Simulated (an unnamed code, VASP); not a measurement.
**ZrS2 in VASP and in the unnamed code**

INCAR

```
PREC = Accurate
ENCUT = 400
EDIFF = 1E-6
ISMEAR = 0
SIGMA = 0.02
LREAL = False
LASPH = True
NELM = 120
ALGO = Normal
ISIF = 2
LWAVE = False
LCHARG = True
LDIPOL = True
IDIPOL = 3
DIPOL = 0.5 0.5 0.500
GGA = PE
IVDW = 12
LELF = True
LVHAR = True
LVACPOTAV = True
NBANDS = 19
GGA_COMPAT = False
NELMDL = -8
```

The input KPOINTS:

```
Automatic mesh
0
Gamma
  9 9 1
```

The input POSCAR:

```
ZrS2
1.0
    3.6490000000      0.0000000000      0.0000000000
   -1.8245000000      3.1601266984      0.0000000000
    0.0000000000      0.0000000000     32.0000000000
Zr S
1 2
Direct
    0.0000000000      0.0000000000      0.5000000000
    0.3333333333      0.6666666667      0.5475625000
    0.6666666667      0.3333333333      0.4524375000
```

Input for the unnamed code:

```yaml
crystal:
  lattice:
    - [3.649, 0.0, 0.0]
    - [-1.8245, 3.1601266984, 0.0]
    - [0.0, 0.0, 32.0]
  atoms:
    - { symbol: Zr, position: [0.0, 0.0, 0.5] }
    - { symbol: S, position: [0.3333333333, 0.6666666667, 0.5475625] }
    - { symbol: S, position: [0.6666666667, 0.3333333333, 0.4524375] }
  periodic: [true, true, false]
basis:
  ecutwfc: 420
kpoints:
  mp_grid: { grid: [9, 9, 1] }
hamiltonian:
  xc: pbe
  pseudopotentials: { kind: paw, paw: { folder: soft_1 } }
  dispersion: d3bj
scf:
  occupations: { method: gaussian, width: 0.02 }
output:
  forces: true
  stress: true
  eigenvalues: true
```

Alike in both runs: task single point; functional PBE; dispersion D3(BJ); k mesh 9 × 9 × 1; occupations gaussian, width 0.02 eV; no spin polarisation.

```csv
,VASP,unnamed code
version,VASP 6.6.1,unnamed code
potentials or method,"VASP PAW PBE potentials, release 64 (Zr_sv, S), cutoff 400 eV","scalar-relativistic, plane waves, PAW"
valence electrons in the cell,24,24
```

|  | VASP | unnamed code | unnamed code less VASP |
| --- | --- | --- | --- |
| gap on the k mesh at the Fermi level (eV) | 0.93 | 0.93 | +0.002 |
| least direct gap on the mesh (eV) | 1.65 | 1.64 | -0.004 |
| rms of the force components (eV/Å) | 0.326 | 0.330 | +0.0033 |

Atom by atom the forces differ by 0.003 eV/Å (rms over components).

Run times:

|  | VASP | unnamed code |
| --- | --- | --- |
| wall time | not given | 6.9 s |
| run on | 1 core | 1 thread |
| processor | Intel Xeon Platinum 8488C (Sapphire Rapids) | Intel Xeon Platinum 8259CL (Skylake/Cascade Lake) |
| launch command | `mpirun -np 1 vasp_std > vasp.out` | `dft run input.yaml --threads 1 --pin off --max-ram 3072MiB --backend cpu --events-out ev --progress --plain --runs-dir out` |

Each time is that of a single run on a shared host, so it is rough. A run may also have computed things that aren't shown. The unnamed code was a development build.
